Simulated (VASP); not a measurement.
Write the native input for VASP 6.6.1 that does the following.

```
Task                   : single point
Functional             : PBE
Potentials or basis    : VASP PAW PBE potentials, release 64 (K_sv, F, O)
Cutoff                 : 600 eV
k mesh                 : 4 × 4 × 4
Occupations            : fermi-dirac, width 0.1 eV
Spin                   : no spin polarisation
Dipole correction      : no
Further INCAR settings : ALGO = Normal; EDIFF = 1e-06; NBANDS = 38
```

The structure of KOF6 lies in POSCAR:

```
KOF6
1.0
    0.0000000000      3.8863420000      3.8863420000
    3.8863420000      0.0000000000      3.8863420000
    3.8863420000      3.8863420000      0.0000000000
K F O
1 6 1
Direct
    0.5000000000      0.5000000000      0.5000000000
    0.7971000000      0.2029000000      0.2029000000
    0.2029000000      0.7971000000      0.2029000000
    0.2029000000      0.7971000000      0.7971000000
    0.7971000000      0.2029000000      0.7971000000
    0.2029000000      0.2029000000      0.7971000000
    0.7971000000      0.7971000000      0.2029000000
    0.0000000000      0.0000000000      0.0000000000
```

One way to write it, as run:

INCAR

```
SYSTEM = KOF6
PREC = Accurate
ENCUT = 600
EDIFF = 1E-6
ISMEAR = -1
SIGMA = 0.1
LREAL = .FALSE.
LASPH = .TRUE.
NELM = 120
ALGO = Normal
ISIF = 2
LWAVE = .FALSE.
LCHARG = .TRUE.
GGA = PE
LELF = .TRUE.
LVHAR = .TRUE.
NBANDS = 38
GGA_COMPAT = .FALSE.
```

KPOINTS

```
Automatic mesh
0
G
  4 4 4
  0 0 0
```

Potentials or basis: VASP PAW PBE potentials, release 64 (K_sv, F, O).

Run with:

```sh
$ cat potpaw_PBE.64/K_sv/POTCAR potpaw_PBE.64/F/POTCAR potpaw_PBE.64/O/POTCAR > POTCAR
$ mpirun -np 1 vasp_std > vasp.out
```

It gave:

```
Pressure               : 20.9 GPa
Largest force          : 2.655 eV/Å
Band gap on the k mesh : zero (an odd number of electrons rules out a gap without spin polarisation)
```

Caveat: the cell stands under pressure; an odd number of electrons without spin polarisation forces a metal; a magnetic or distorted state may lie lower.

Run time: 97 s on 1 thread of Intel Xeon 8481C, with other jobs on the host, peak memory 0.33 GiB.
